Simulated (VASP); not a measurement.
A run of VASP 6.6.1:

Contents of INCAR:

```
ALGO = Normal
EDIFF = 1E-6
ENCUT = 520
GGA = CA
GGA_COMPAT = F
ISIF = 2
ISMEAR = -1
LASPH = T
LCHARG = T
LELF = T
LREAL = F
LVHAR = T
LWAVE = F
NBANDS = 46
NELECT = 64.0
NELM = 120
PREC = Accurate
SIGMA = 0.02
```

KPOINTS

```
k-points
0
Gamma
  3 3 3
```

POSCAR

```
HC16
1.0
    0.0000000000      3.5700000000      3.5700000000
    3.5700000000      0.0000000000      3.5700000000
    3.5700000000      3.5700000000      0.0000000000
C H
16 1
Direct
    0.0095148459     -0.0009142857      0.0075806723
    0.1312567227      0.1231847339      0.1350614846
    0.0028836134     -0.0014620448      0.5090514006
    0.1273640056      0.1215368347      0.6351931373
    0.0018449580      0.4987315126      0.0071768908
    0.1021001401      0.6347105042      0.1377074230
   -0.0081019608      0.4998322129      0.5186408964
    0.1258602241      0.6253277311      0.6333288515
    0.5060878151     -0.0014788515      0.0065166667
    0.6400382353      0.1132340336      0.1320105042
    0.5045785714     -0.0033259104      0.5103096639
    0.6290484594      0.1228162465      0.6333092437
    0.5298463585      0.4941040616     -0.0028477591
    0.6301049020      0.6246693277      0.1331049020
    0.5006957983      0.4968022409      0.5086535014
    0.6224247899      0.6242819328      0.6327701681
    0.3159245098      0.4027564426      0.2292791317
```

Potentials or basis: VASP PAW LDA potentials, release 64 (C, H).

The run is started by

```sh
$ cat potpaw_LDA.64/C/POTCAR potpaw_LDA.64/H/POTCAR > POTCAR
$ mpirun -np 1 vasp_std > vasp.out
```

Hardware: 1 thread of Intel(R) Xeon(R) Platinum 8259CL CPU @ 2.50GHz (Skylake/Cascade Lake), with other jobs on the host.

Estimate the wall time of this run.

It took 66 s on 1 thread of Intel(R) Xeon(R) Platinum 8259CL CPU @ 2.50GHz (Skylake/Cascade Lake), with other jobs on the host, peak memory 0.2 GiB. Counts: scf iterations 13, k points 14.
